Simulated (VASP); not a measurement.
A run of VASP 6.6.1 is set up as follows.

INCAR

```
SYSTEM = C
ALGO = Normal
DIPOL = 0.5 0.5 0.500
EDIFF = 1E-7
EDIFFG = -0.03
ENCUT = 520
GGA_COMPAT = .False.
IBRION = 2
IDIPOL = 3
ISIF = 2
ISMEAR = 0
LASPH = .True.
LCHARG = .False.
LDIPOL = .True.
LREAL = .False.
LWAVE = .False.
NELM = 120
NELMDL = -8
NELMIN = 4
NSW = 70
PREC = Accurate
SIGMA = 0.1
```

Contents of KPOINTS:

```
k-points
0
Gamma
  12 5 1
  0 0 0
```

POSCAR

```
C
1.0
    2.4443116936      0.0000000000      0.0000000000
    0.0000000000      6.7320042669      0.0000000000
    0.0000000000      0.0000000000     18.9407213265
C
10
Selective dynamics
Direct
    0.6245233865      0.2500214336      0.3695740980  F F F
    0.1244916463      0.2500214336      0.4068450049  F F F
    0.3743263931      0.7499785664      0.4254693223  F F F
    0.8742946528      0.7499785664      0.4627402291  F F F
    0.1241293996      0.2500214336      0.4813645466  F F F
    0.6240976594      0.2500214336      0.5186354534  T T T
    0.8739324062      0.7499785664      0.5372597709  T T T
    0.3739006659      0.7499785664      0.5745306777  T T T
    0.6237354127      0.2500214336      0.5931549951  T T T
    0.1237036725      0.2500214336      0.6304259020  T T T
```

Potentials or basis: VASP PAW LDA potentials, release 64 (C).

Launch:

```console
$ cat potpaw_LDA.64/C/POTCAR > POTCAR
$ mpirun -np 1 vasp_std > vasp.out
```

Task: Predict the band gap on the k mesh.

Result: Zero (bands 20 and 21 overlap by 0.22 eV).

Task: Predict the energy gained by relaxing.

Result: 48.3 meV/atom.

Final structure:
```
CELL_PARAMETERS angstrom
2.44431 0.00000 0.00000
0.00000 6.73200 0.00000
0.00000 0.00000 18.94072
ATOMIC_POSITIONS crystal
C 0.62452 0.25002 0.36957
C 0.12449 0.25002 0.40685
C 0.37433 0.74998 0.42547
C 0.87429 0.74998 0.46274
C 0.12413 0.25002 0.48136
C 0.62411 0.25002 0.51774
C 0.87410 0.74998 0.54544
C 0.37266 0.74998 0.57488
C 0.62416 0.25002 0.59561
C 0.12430 0.25002 0.62780
```

Time and hardware: a run of the LDA relaxation behind this (10 atoms in its input) took 25 min on one MPI rank of AMD EPYC 9R45 (Zen 5). The host was shared, so the time is rough.
